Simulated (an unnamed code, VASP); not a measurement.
## Two plane-wave programs on Ca4AlTl

The input INCAR:

```
SYSTEM = Ca4AlTl
ALGO = Fast
EDIFF = 1E-6
EDIFFG = -0.04
ENCUT = 600
GGA = PE
IBRION = 2
ISIF = 3
ISMEAR = 0
LASPH = .TRUE.
LCHARG = .FALSE.
LREAL = .FALSE.
LWAVE = .FALSE.
NELM = 60
NSW = 90
PREC = Accurate
SIGMA = 0.1
```

KPOINTS

```
k-points
0
G
  4 4 4
  0 0 0
```

File POSCAR:

```
Ca4AlTl
1.0
    0.0000000000      4.1848012867      4.1848012867
    4.1848012867      0.0000000000      4.1848012867
    4.1848012867      4.1848012867      0.0000000000
Ca Al Tl
4 1 1
Direct
    0.6257700000      0.1226900000      0.6257700000
    0.6257700000      0.6257700000      0.1226900000
    0.6257700000      0.6257700000      0.6257700000
    0.1226900000      0.6257700000      0.6257700000
    0.2500000000      0.2500000000      0.2500000000
    0.0000000000      0.0000000000      0.0000000000
```

Input for the unnamed code:

```yaml
crystal:
  lattice:
    - [0.0, 4.1848012867, 4.1848012867]
    - [4.1848012867, 0.0, 4.1848012867]
    - [4.1848012867, 4.1848012867, 0.0]
  atoms:
    - { symbol: Ca, position: [0.62577, 0.12269, 0.62577] }
    - { symbol: Ca, position: [0.62577, 0.62577, 0.12269] }
    - { symbol: Ca, position: [0.62577, 0.62577, 0.62577] }
    - { symbol: Ca, position: [0.12269, 0.62577, 0.62577] }
    - { symbol: Al, position: [0.25, 0.25, 0.25] }
    - { symbol: Tl, position: [0.0, 0.0, 0.0] }
basis:
  ecutwfc: 420
kpoints:
  mp_grid: { grid: [4, 4, 4] }
hamiltonian:
  xc: pbe
scf:
  occupations: { method: gaussian, width: 0.1 }
  lower_state_search: "off"
output:
  forces: true
  stress: true
  eigenvalues: true
relax:
  adjacent_minimum: "off"
  f_tol: 0.04
  max_steps: 70
  cell: { stress_tol: 0.4 }
```

Alike in both runs: task relaxation of cell and atoms; functional PBE; k mesh 4 × 4 × 4; occupations gaussian, width 0.1 eV; no spin polarisation.

```csv
,VASP,unnamed code
version,VASP 6.6.1,unnamed code
potentials or method,"VASP PAW PBE potentials, release 64 (Ca_sv, Al, Tl_d)","scalar-relativistic, plane waves, PAW"
plane-wave cutoff (eV),600,420
valence electrons in the cell,56,56
```

VASP gave:

```
gap on the k mesh at the Fermi level, each at its own relaxed structure (eV)  : none
relaxed volume (Å³/atom)                                                      : 35.85
relaxed length of the cell vector where the two differ most in proportion (Å) : 6.726
```

Q: Estimate the unnamed code's values.

A: gap on the k mesh at the Fermi level, each at its own relaxed structure (eV): none; relaxed volume (Å³/atom): 35.17; relaxed length of the cell vector where the two differ most in proportion (Å): 6.682.

A gap of «none» marks a metal or a gap that the smearing closes.

Neither program's run includes spin-orbit coupling. Noted on VASP's run: the volume moved by over 15 %.

Run times:

- unnamed code: 22 s of wall time on 1 thread of an Intel Xeon Platinum 8259CL (Skylake/Cascade Lake), started by `dft run input.yaml --threads 1 --pin off --max-ram 2560MiB --backend cpu --events-out ev --progress --plain --runs-dir out`.

Each time is that of a single run on a shared host, so it is rough. The unnamed code's time covers its whole relaxation, of 6 steps. The unnamed code was a development build. These times show the scale of the cost.
